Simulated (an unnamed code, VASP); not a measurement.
One calculation of BN, two programs

```
B N
1.0
     2.50518    0.00000    0.00000
    -1.25259    2.16955    0.00000
     0.00000    0.00000    4.21645
B N
2 2
Cartesian
  0.0000 1.4464 -0.0007
  1.2526 0.7232 2.1075
  0.0000 1.4464 1.5777
  1.2526 0.7232 3.6859
```

Change from the starting cell: strained cell.

Alike in both runs: functional r2SCAN; k mesh 9 × 9 × 6; occupations gaussian, width 0.02 eV; no spin polarisation.

The unnamed code relaxed the structure, and its values are those at the end. VASP's run is a single point on that final structure, the one shown.

|  | VASP | unnamed code |
| --- | --- | --- |
| version | VASP 6.6.1 | unnamed code |
| potentials or method | VASP PAW PBE potentials, release 64 (B_h, N_h) | scalar-relativistic, plane waves, PAW |
| plane-wave cutoff (eV) | 1460 | 500 |
| valence electrons in the cell | 16 | 16 |

|  | VASP | unnamed code | unnamed code less VASP |
| --- | --- | --- | --- |
| gap on the k mesh at the Fermi level (eV) | 5.61 | 5.62 | +0.008 |
| least direct gap on the mesh (eV) | 8.90 | 8.90 | -0.001 |
| pressure (GPa) | 11.4 | 11.6 | +0.18 |

VASP's potentials were made for PBE, not for r2SCAN. The unnamed code's warnings: stress scf threshold loose.

Cost of the runs:

- unnamed code: 3 s of wall time on 4 threads of an Arm Neoverse V2, started by `dft run input.yaml --threads 4 --pin off --max-ram 10240MiB --backend cpu --events-out ev --progress --plain --runs-dir out`.

Each time is that of a single run on a host shared with other jobs, which can slow it. The unnamed code's time covers its whole relaxation, of 3 steps. The unnamed code was a development build. These times show the scale of the cost.
